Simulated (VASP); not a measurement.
Crystal: SiRu (rocksalt type).

```
Ru Si
1.0
     0.00000    2.42653    2.42653
     2.42653    0.00000    2.42653
     2.42653    2.42653    0.00000
Ru Si
1 1
Direct
  0.00000 0.00000 0.00000
  0.50000 0.50000 0.50000
```

Base run:

- Program: VASP 6.6.1
- Functional: PBE
- Potentials or basis: VASP PAW PBE potentials, release 64 (Ru_pv, Si)
- Cutoff: 500 eV
- k mesh: 12 × 12 × 12
- Occupations: fermi-dirac, width 0.08 eV
- Spin: no spin polarisation

Its results: band gap on the k mesh zero (bands 9 and 10 overlap by 0.32 eV); pressure 4.1 GPa.

The run is repeated on the same cell with these changes: cutoff from 500 eV to 400 eV; further incar settings from ALGO = Normal; EDIFF = 1e-06; NBANDS = 16 to ALGO = Normal; EDIFF = 1e-08; NBANDS = 16. What comes out?

Band gap on the k mesh zero (bands 9 and 10 overlap by 0.32 eV); pressure 3.6 GPa.

Caveats: the cell stands under pressure.

Of two timed runs behind this (inputs of 2 atoms), the shorter needed 19 s of wall time and the longer 24 s, on one MPI rank of AMD EPYC 7R13 (Zen 3). For example: PBE single point, 24 s. Launch command: `mpirun -np 1 vasp_std > vasp.out`. The hosts were shared, so the times are rough.
